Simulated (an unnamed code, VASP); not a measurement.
# One calculation of V3MoS8, two programs

INCAR

```
PREC = Accurate ; ENCUT = 520
EDIFF = 1E-6 ; ISMEAR = 0
SIGMA = 0.1 ; LREAL = F
LASPH = T ; NELM = 150
ALGO = Normal ; ISIF = 2
LWAVE = F ; LCHARG = T
ISPIN = 2 ; MAGMOM = -0.36 -0.36 -0.36 0 0 0 0 0 0 0 0 0
LORBIT = 11 ; LMAXMIX = 4
GGA = PE ; LVHAR = T
NBANDS = 66 ; KPAR = 4
```

The input KPOINTS:

```
Automatic mesh
0
Gamma
  6 6 6
```

The input POSCAR:

```
V3MoS8
1.0
    3.1902798197      1.8419089127      6.8425098936
   -3.1902798197      1.8419089127      6.8425098936
    0.0000000000     -3.6838178254      6.8425098936
V Mo S
3 1 8
Direct
    0.5000000000      0.0000000000      0.0000000000
    0.0000000000      0.5000000000      0.0000000000
    0.0000000000      0.0000000000      0.5000000000
    0.5000000000      0.5000000000      0.5000000000
    0.7437633730      0.2322026805      0.7437633730
    0.7437633730      0.7437633730      0.2322026805
    0.2322026805      0.7437633730      0.7437633730
    0.2379943653      0.2379943653      0.2379943653
    0.2562366270      0.7677973195      0.2562366270
    0.2562366270      0.2562366270      0.7677973195
    0.7677973195      0.2562366270      0.2562366270
    0.7620056347      0.7620056347      0.7620056347
```

Input for the unnamed code:

```yaml
crystal:
  lattice:
    - [3.1902798197, 1.8419089127, 6.8425098936]
    - [-3.1902798197, 1.8419089127, 6.8425098936]
    - [0.0, -3.6838178254, 6.8425098936]
  atoms:
    - { symbol: V, position: [0.5, 0.0, 0.0], spin: -0.36 }
    - { symbol: V, position: [0.0, 0.5, 0.0], spin: -0.36 }
    - { symbol: V, position: [0.0, 0.0, 0.5], spin: -0.36 }
    - { symbol: Mo, position: [0.5, 0.5, 0.5] }
    - { symbol: S, position: [0.743763373, 0.2322026805, 0.743763373] }
    - { symbol: S, position: [0.743763373, 0.743763373, 0.2322026805] }
    - { symbol: S, position: [0.2322026805, 0.743763373, 0.743763373] }
    - { symbol: S, position: [0.2379943653, 0.2379943653, 0.2379943653] }
    - { symbol: S, position: [0.256236627, 0.7677973195, 0.256236627] }
    - { symbol: S, position: [0.256236627, 0.256236627, 0.7677973195] }
    - { symbol: S, position: [0.7677973195, 0.256236627, 0.256236627] }
    - { symbol: S, position: [0.7620056347, 0.7620056347, 0.7620056347] }
basis:
  ecutwfc: 420
kpoints:
  mp_grid: { grid: [6, 6, 6] }
  band_path:
    path:
      - [[0.0, 0.0, 0.0], [0.5, 0.5, 0.5], [0.78502588, 0.21497412, 0.5]]
      - [[0.5, -0.21497412, 0.21497412], [0.5, 0.0, 0.0], [0.0, 0.0, 0.0], [0.35748706, -0.35748706, 0.0]]
      - [[0.64251294, 0.0, 0.35748706], [0.5, 0.0, 0.5], [0.0, 0.0, 0.0]]
    npoints: 10
hamiltonian:
  xc: pbe
scf:
  occupations: { method: gaussian, width: 0.1 }
  n_extra_bands: 30
output:
  forces: true
  stress: true
  eigenvalues: true
  populations: true
  dos: { projected: true, de: 0.02, nscf_kmesh: { grid: [8, 8, 8] } }
  bader: false
magnetization:
  spin_polarized: true
checkpoint:
  read: start.run
  write: ck
  compress: false
  write_wavefunctions: false
  write_every: 100000
```

Alike in both runs: task single point; functional PBE; k mesh 6 × 6 × 6; occupations gaussian, width 0.1 eV; collinear spin.

```csv
,VASP,unnamed code
version,VASP 6.6.1,unnamed code
potentials or method,"VASP PAW PBE potentials, release 64 (V_sv, Mo_sv, S)","scalar-relativistic, plane waves, PAW"
plane-wave cutoff (eV),520,420
valence electrons in the cell,101,101
```

|  | VASP | unnamed code | unnamed code less VASP |
| --- | --- | --- | --- |
| gap on the k mesh at the Fermi level (eV) | none | none | - |
| pressure (GPa) | -0.3 | 0.0 | +0.29 |
| traceless stress, the component that is largest in VASP (GPa) | 0.22 | 0.00 | -0.217 |
| rms of the force components (eV/Å) | 0.004 | 0.000 | -0.0040 |
| net moment per atom (μB) | 0.00 | 0.11 | +0.105 |
| size of the moment on the site where the two differ most (μB) | 0.00 | 0.33 | +0.329 |

The net moments are unlike, so the other rows may belong to different states. Site moments also hang on the region over which each program counts them. Atom by atom the forces differ by 0.004 eV/Å (rms over components). A gap of «none» marks a metal or a gap that the smearing closes. The unnamed code's warnings: stability check not made.

How long it took:

- unnamed code: 5.0 min of wall time on 1 thread of an Intel Xeon Platinum 8259CL (Skylake/Cascade Lake), started by `dft run input.yaml --threads 1 --pin off --max-ram 2560MiB --backend cpu --events-out ev --progress --plain --runs-dir out`.

Each run was timed once on a host shared with other jobs, which can slow it. A run may also have computed things that aren't shown. The unnamed code was a development build.
